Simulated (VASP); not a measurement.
# PdSO in VASP: settings compared, part 3 of 3

VASP 6.6.1.

## (5) Relaxation of cell and atoms, LDA

This run uses another cell than the first one.

INCAR

```
SYSTEM = PdSO
  ALGO = Normal
  DIPOL = 0.5 0.5 0.309
  EDIFF = 1E-7
  EDIFFG = -0.005
  ENCUT = 600
  IBRION = 2
  IDIPOL = 3
  ISIF = 3
  ISMEAR = -1
  LASPH = .True.
  LCHARG = .False.
  LDIPOL = .True.
  LREAL = .False.
  LWAVE = .False.
  NELM = 60
  NSW = 80
  PREC = Accurate
  SIGMA = 0.02
```

KPOINTS

```
k-points
0
Gamma
  12 12 1
  0 0 0
```

POSCAR

```
PdSO
1.0
    3.3295148503      0.0000000000      0.0000000000
   -1.6647574251      2.8834444426      0.0000000000
    0.0000000000      0.0000000000     29.1641312776
Pd O S
1 1 1
Direct
    0.0000000000      0.0000000000      0.3118369550
    0.3333333333      0.6666666667      0.3449459640
    0.6666666667      0.3333333333      0.2690118439
```

Potentials or basis: VASP PAW LDA potentials, release 64 (Pd, O, S).

Started as:

```
cat potpaw_LDA.64/Pd/POTCAR potpaw_LDA.64/O/POTCAR potpaw_LDA.64/S/POTCAR > POTCAR
mpirun -np 1 vasp_std > vasp.out
```

OUTCAR:

```text
SYSTEM = PdSO
   EDIFF = 1E-7
   EDIFFG = -0.005
   ENCUT = 600
   IBRION = 2
   ISIF = 3
   ISMEAR = -1
   LASPH = .True.
   LREAL = .False.
   NELM = 60
   NSW = 80
   PREC = Accurate

 ion  position               nearest neighbor table
   1  0.000  0.000  0.312-   2 2.15   2 2.15   2 2.15   3 2.29   3 2.29   3 2.29
   2  0.333  0.667  0.345-   1 2.15   1 2.15   1 2.15
   3  0.667  0.333  0.269-   1 2.29   1 2.29   1 2.29

  LATTYP: Found a hexagonal cell.
 ALAT       =     3.3295148503
 C/A-ratio  =     8.7592735245

  Lattice vectors:

 A1 = (   3.3295148503,   0.0000000000,   0.0000000000)
 A2 = (  -1.6647574251,   2.8834444426,   0.0000000000)
 A3 = (   0.0000000000,   0.0000000000,  29.1641312776)

Analysis of symmetry for initial positions (statically):
=====================================================================
 Subroutine PRICEL returns:
 Original cell was already a primitive cell.

 Routine SETGRP: Setting up the symmetry group for a
 hexagonal supercell.

 Subroutine GETGRP returns: Found  6 space group operations
 (whereof  6 operations were pure point group operations)
 out of a pool of 24 trial point group operations.

The static configuration has the point symmetry C_3v.

Analysis of symmetry for dynamics (positions and initial velocities):
=====================================================================
 Subroutine PRICEL returns:
 Original cell was already a primitive cell.

 Routine SETGRP: Setting up the symmetry group for a
 hexagonal supercell.

 Subroutine GETGRP returns: Found  6 space group operations
 (whereof  6 operations were pure point group operations)
 out of a pool of 24 trial point group operations.

The dynamic configuration has the point symmetry C_3v.

 Subroutine INISYM returns: Found  6 space group operations
 (whereof  6 operations are pure point group operations),
 and found     1 'primitive' translations

----------------------------------------------------------------------------------------

                                     Primitive cell

  volume of cell :     279.9894

  direct lattice vectors                    reciprocal lattice vectors
     3.329514850  0.000000000  0.000000000     0.300344058  0.173403723  0.000000000
    -1.664757425  2.883444443  0.000000000     0.000000000  0.346807445  0.000000000
     0.000000000  0.000000000 29.164131278     0.000000000  0.000000000  0.034288695

  length of vectors
     3.329514850  3.329514850 29.164131278     0.346807445  0.346807445  0.034288695

  position of ions in fractional coordinates (direct lattice)
     0.000000000  0.000000000  0.311836955
     0.333333333  0.666666667  0.344945964
     0.666666667  0.333333333  0.269011844

  ion indices of the primitive-cell ions
   primitive index   ion index
                 1           1
                 2           2
                 3           3

----------------------------------------------------------------------------------------

[... 70 lines left out ...]
   ISYM   =      2    0-nonsym 1-usesym 2-fastsym
   POTIM  = 0.5000    time-step for ionic-motion
   TEBEG  =    0.0;   TEEND  =   0.0 temperature during run
   PSTRESS=    0.0 pullay stress
   NELECT =      22.0000    total number of electrons
   NUPDOWN=      -1.0000    fix difference up-down
   EMIN   =  10.00;   EMAX   =-10.00  energy-range for DOS
   EFERMI =   0.00;   METHOD = LEGACY
   ISMEAR =    -1;   SIGMA  =   0.02  broadening in eV -4-tet -1-fermi 0-gaus
   EFERMI_NEDOS =   21; number of points for ismear=-14 and -15
   IALGO  =     38    algorithm
   IMIX   =      4    mixing-type and parameters
     AMIX     =   0.40;   BMIX     =  1.00
     AMIX_MAG =   1.60;   BMIX_MAG =  1.00
  volume/ion in A,a.u.               =      93.33       629.82
  Fermi-wavevector in a.u.,A,eV,Ry     =   0.701189  1.325055  6.689525  0.491666
  Thomas-Fermi vector in A             =   1.785548
   LORBIT       =      0    0 simple, 1 ext, 2 COOP (PROOUT), +10 PAW based schemes
   GGA     = CA    functional components
   LHFCALC =     F    Hartree Fock is set to
   AEXX    =    0.0000 exact exchange contribution
   IVDW    =     0    specifies the selected vdW correction
   LEPSILON=     F    determine dielectric tensor
   LRPA    =     F    only Hartree local field effects (RPA)
 conjugate gradient relaxation of ions
 non-spin polarized calculation
  energy-cutoff  :      600.00
  volume of cell :      279.99
 maximum number of plane-waves:      9423
 NGX is ok and might be reduce to    28
   NGX = 13   NGY = 13   NGZ =117

--------------------------------------- Ionic step        1  -------------------------------------------

 number of electron      21.9999999 magnetization

 Free energy of the ion-electron system (eV)
  ---------------------------------------------------
  ext. energy  EPLUGINS =         0.00000000
  ---------------------------------------------------
  free energy    TOTEN  =       -17.33975358 eV

  energy without entropy =      -17.33975358  energy(sigma->0) =      -17.33975358

------------------------ aborting loop because EDIFF is reached ----------------------------------------

  FORCE on cell =-STRESS in cart. coord.  units (eV):
  Direction    XX          YY          ZZ          XY          YZ          ZX
  --------------------------------------------------------------------------------------
  -------------------------------------------------------------------------------------
  Total       -2.8669760     -2.8669760     -1.7149917     -0.0000000     -0.0000000      0.0000000
  in kB      -16.4056351    -16.4056351     -9.8136601     -0.0000000     -0.0000000      0.0000000
  external PRESSURE =     -14.2083101 kB  Pullay stress =       0.0000000 kB
[... 92 lines left out ...]
  FREE ENERGIE OF THE ION-ELECTRON SYSTEM (eV)
  ---------------------------------------------------
  free  energy   TOTEN  =       -17.4185079617 eV

  energy  without entropy=      -17.4185079617  energy(sigma->0) =      -17.41850796

 dipolmoment          -0.000000     -0.000000      0.117496 electrons x Angstroem

[... ionic steps 4 to 46 ...]

--------------------------------------- Ionic step       47  -------------------------------------------

 number of electron      22.0000002 magnetization

------------------------ aborting loop because EDIFF is reached ----------------------------------------
[... 69 lines left out ...]
--------------------------------------- Ionic step       49  -------------------------------------------

 number of electron      22.0000002 magnetization

 dipolmoment           0.000000      0.000000      0.117445 electrons x Angstroem

 Free energy of the ion-electron system (eV)
  ---------------------------------------------------
  ext. energy  EPLUGINS =         0.00000000
  ---------------------------------------------------
  free energy    TOTEN  =       -17.42878772 eV

  energy without entropy =      -17.42878772  energy(sigma->0) =      -17.42878772

 E-fermi :  -4.0367     XC(G=0):  -2.8956

 val. band max:       -4.4615501852   @ k =   0.1667   0.0833   0.0000
 cond. band min:      -3.6558943622   @ k =   0.3333   0.3333   0.0000
 fundamental gap:      0.8056558230
 Fermi energy:        -4.0367403122

 k-point     1 :       0.0000    0.0000    0.0000
  band No.  band energies     occupation
      1     -21.4728      2.00000
      2     -17.9938      2.00000
      3     -10.5066      2.00000
      4     -10.5066      2.00000
      5     -10.0541      2.00000
      6      -7.6009      2.00000
      7      -7.6009      2.00000
      8      -6.0078      2.00000
      9      -5.0892      2.00000
     10      -5.0892      2.00000
     11      -4.7609      2.00000
     12      -1.5324      0.00000
     13      -1.5324      0.00000
     14       0.7104      0.00000
[... 313 lines left out ...]
      4      -9.4009      2.00000
      5      -9.3812      2.00000
      6      -8.4385      2.00000
      7      -7.9985      2.00000
      8      -7.5381      2.00000
      9      -6.2682      2.00000
     10      -5.6992      2.00000
     11      -4.9743      2.00000
     12      -3.6559      0.00000
     13      -1.9218      0.00000
     14       3.8015      0.00000
     15       4.3684      0.00000

------------------------ aborting loop because EDIFF is reached ----------------------------------------

 vacuum level on the upper side and lower side of the slab       (xc-potential included)         1.075        -1.200

  FORCE on cell =-STRESS in cart. coord.  units (eV):
  Direction    XX          YY          ZZ          XY          YZ          ZX
  --------------------------------------------------------------------------------------
  -------------------------------------------------------------------------------------
  Total        0.0012902      0.0012902      0.0011466      0.0000000      0.0000000      0.0000000
  in kB        0.0101801      0.0101801      0.0090473      0.0000000      0.0000000      0.0000000
  external PRESSURE =       0.0098025 kB  Pullay stress =       0.0000000 kB
[... 18 lines left out ...]
  FREE ENERGIE OF THE ION-ELECTRON SYSTEM (eV)
  ---------------------------------------------------
  free  energy   TOTEN  =       -17.4287877237 eV

  energy  without entropy=      -17.4287877236  energy(sigma->0) =      -17.42878772

 reached required accuracy - stopping structural energy minimisation

 vacuum level on the upper side and lower side of the slab         3.710         1.397
```

OSZICAR:

```text
N       E                     dE             d eps       ncg     rms          rms(c)
DAV:   1     0.202548024570E+03    0.20255E+03   -0.79821E+03   570   0.118E+03
DAV:   2     0.447455823232E+01   -0.19807E+03   -0.19076E+03   973   0.217E+02
DAV:   3    -0.202326107401E+02   -0.24707E+02   -0.24463E+02   696   0.101E+02
[... 652 lines left out ...]
DAV:  10    -0.174282699970E+02   -0.25206E-05   -0.20685E-07   674   0.184E-03    0.283E-04
DAV:  11    -0.174282716688E+02   -0.16718E-05   -0.11933E-07   660   0.126E-03    0.222E-04
DAV:  12    -0.174282723903E+02   -0.72143E-06   -0.28120E-08   644   0.668E-04    0.106E-04
DAV:  13    -0.174282727444E+02   -0.35416E-06   -0.10967E-08   607   0.370E-04    0.942E-05
DAV:  14    -0.174282730630E+02   -0.31860E-06   -0.14539E-08   573   0.379E-04    0.551E-05
DAV:  15    -0.174282731006E+02   -0.37522E-07   -0.55268E-10   635   0.126E-04
  34 F= -.17428273E+02 E0
```

CONTCAR:

```text
PdSO
   1.00000000000000
     3.2564346165819558   -0.0000000000012693    0.0000000000000012
    -1.6282173082431837    2.8201551036887809   -0.0000000000000045
     0.0000000000000129    0.0000000000000098   22.1096459270121279
  Pd              O               S
     1     1     1
Direct
     0.0000000000000000    0.0000000000000000    0.3130630345478194
     0.3333333332999970    0.6666666667000030    0.3555803701230862
     0.6666666667000030    0.3333333332999970    0.2571513582290913

  0.00000000E+00  0.00000000E+00  0.00000000E+00
  0.00000000E+00  0.00000000E+00  0.00000000E+00
  0.00000000E+00  0.00000000E+00  0.00000000E+00
```

Run time: 49 min. Hardware: 1 thread of AMD EPYC 9R45 (Zen 5), shared host; peak memory 0.42 GiB.

Results:

| Quantity | Value |
| --- | --- |
| Free energy | -17.4288 eV |
| Relaxed cell | a = 3.256 Å, b = 3.256 Å, c = 22.110 Å, α = 90.00°, β = 90.00°, γ = 120.00° |
| Space group after relaxing (to 0.1 Å) | P3m1 (No. 156) |
| Energy gained by relaxing | 29.7 meV/atom |
| Ionic steps | 49 |
| Largest force after relaxing | 0.004 eV/Å |
| Band gap on the k mesh | 0.81 eV (least direct gap 1.32 eV) |

Forces in eV/Å, atoms in the order of the input:
```
Pd   0.000  0.000 -0.001
O    0.000  0.000  0.004
S    0.000  0.000 -0.003
```

The path:
```tsv
step	energy change (eV)	largest force (eV/Å)	pressure (GPa)	volume (Å³)
1	0.0000	0.7966	-1.42	279.99
3	-0.0788	0.2285	-0.05	266.52
5	-0.0799	0.1114	-0.01	265.68
7	-0.0803	0.0319	-0.01	265.63
9	-0.0804	0.0157	-0.03	265.27
11	-0.0804	0.0028	-0.02	265.02
13	-0.0807	0.0165	-0.04	263.35
15	-0.0817	0.0630	-0.10	256.68
17	-0.0828	0.1096	-0.17	247.74
19	-0.0829	0.1091	-0.16	247.36
21	-0.0833	0.1060	-0.15	245.82
23	-0.0845	0.0884	-0.09	239.66
25	-0.0844	0.2030	0.39	215.30
27	-0.0859	0.0989	0.19	223.84
29	-0.0867	0.1071	0.28	207.51
31	-0.0885	0.0712	-0.03	203.58
33	-0.0884	0.0501	0.00	204.06
35	-0.0887	0.0303	-0.01	203.82
37	-0.0890	0.0253	0.00	203.23
39	-0.0890	0.0103	0.02	203.01
41	-0.0890	0.0098	0.01	203.04
43	-0.0890	0.0085	-0.01	203.08
45	-0.0890	0.0058	0.00	203.06
47	-0.0890	0.0061	0.00	203.06
49	-0.0890	0.0039	0.00	203.05
```

Final structure:
```cif
data_structure
_symmetry_space_group_name_H-M 'P 1'
_symmetry_Int_Tables_number 1
_cell_length_a 3.2564
_cell_length_b 3.2564
_cell_length_c 22.1096
_cell_angle_alpha 90.000
_cell_angle_beta 90.000
_cell_angle_gamma 120.000
_cell_volume 203.05
loop_
_atom_site_label
_atom_site_type_symbol
_atom_site_fract_x
_atom_site_fract_y
_atom_site_fract_z
_atom_site_occupancy
Pd1 Pd 0.00000 0.00000 0.31306 1
O1 O 0.33333 0.66667 0.35558 1
S1 S 0.66667 0.33333 0.25715 1
```

Levels at points of the mesh, in eV from the valence-band top:
```csv
k point,band 8,band 9,band 10,band 11,band 12,band 13,band 14,band 15
"(0.00, 0.00, 0.00)",-1.55,-0.63,-0.63,-0.30,2.93,2.93,5.17,6.29
"(0.50, 0.00, 0.00)",-2.63,-2.00,-1.76,-0.98,2.05,2.57,6.75,7.42
```

Caveat: the volume moved by over 15 % at a fixed basis, so the end points are rough; the relaxation moved the vacuum too, so the length across it says nothing of the material.

## (6) Overview

```csv
task,level,potentials or basis,cell,k mesh,cutoff (eV),smearing,grid for exact exchange (PRECFOCK),share of exact exchange,screening parameter,gap on the mesh (eV),relaxed volume (Å³/atom)
single point,HSE06,"VASP PAW PBE potentials, release 64 (Pd, O, S)","a = 3.290, b = 3.290, c = 29.164 Å, angles 90.0, 90.0, 120.0°, 3 atoms, atomic positions A",6 × 6 × 1,520,gaussian 0.01 eV,Normal,0.25,0.2079 1/Å,1.83,-
relaxation of cell and atoms,PBE,"VASP PAW PBE potentials, release 64 (Pd, O, S)","relaxed from a = 3.300, b = 3.300, c = 18.000 Å, angles 90.0, 90.0, 120.0°, 3 atoms, atomic positions B",12 × 12 × 1,600,fermi-dirac 0.02 eV,-,-,-,0.87,45.79
relaxation of cell and atoms,LDA,"VASP PAW LDA potentials, release 64 (Pd, O, S)","relaxed from a = 3.330, b = 3.330, c = 29.164 Å, angles 90.0, 90.0, 120.0°, 3 atoms, atomic positions C",12 × 12 × 1,600,fermi-dirac 0.02 eV,-,-,-,0.81,67.68
```

Alike in all rows: no spin polarisation.

Caveats: the volume moved by over 15 % at a fixed basis, so the end points are rough (at least some runs); the relaxation moved the vacuum too, so the length across it says nothing of the material (at least some runs); the PAW data sets were made with another functional, which shifts forces and pressure a little (at least some runs).

Absolute energies hang on the potentials; compare differences alone.
